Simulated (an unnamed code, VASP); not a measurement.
## HfSnO4 in VASP and in the unnamed code

```xyz
6
Lattice="4.8676 0.0000 0.0186 0.0000 3.2274 0.0000 0.0189 0.0000 4.8683" Properties=species:S:1:pos:R:3 pbc="T T T"
Hf    0.0000    0.0000    0.0000
Sn    2.4432    1.6137    2.4435
O     1.4934    0.0000    1.4940
O     3.9248    1.6137    0.9609
O     0.9616    1.6137    3.9261
O     3.3931    0.0000    3.3929
```

Alike in both runs: functional PBE; k mesh 4 × 6 × 4; occupations gaussian, width 0.1 eV; no spin polarisation.

The unnamed code relaxed the structure, and its values are those at the end. VASP's run is a single point on that final structure, the one shown.

```csv
,VASP,unnamed code
version,VASP 6.6.1,unnamed code
potentials or method,"VASP PAW PBE potentials, release 64 (Hf_pv, Sn_d, O)","scalar-relativistic, plane waves, PAW"
plane-wave cutoff (eV),520,420
valence electrons in the cell,48,64
```

The unnamed code gave:

```
gap on the k mesh at the Fermi level (eV) : 2.16
least direct gap on the mesh (eV)         : 2.16
pressure (GPa)                            : 0.0
rms of the force components (eV/Å)        : 0.002
```

Question: What did VASP give for the same quantities?

Answer: gap on the k mesh at the Fermi level (eV): 2.14; least direct gap on the mesh (eV): 2.14; pressure (GPa): -1.1; rms of the force components (eV/Å): 0.098.

VASP's potentials hold 48 valence electrons a cell and the unnamed code's 64, so a difference there can come from the potentials and not from the codes.

Spin-orbit coupling is off throughout.

How long it took:

- unnamed code: 23 s of wall time on 1 thread of an AMD EPYC 9R45 (Zen 5), started by `dft run input.yaml --threads 1 --pin off --max-ram 2560MiB --backend cpu --events-out ev --progress --plain --runs-dir out`.

Each time is that of a single run on a shared host, so it is rough. The unnamed code's time covers its whole relaxation, of 8 steps. The unnamed code was a development build.
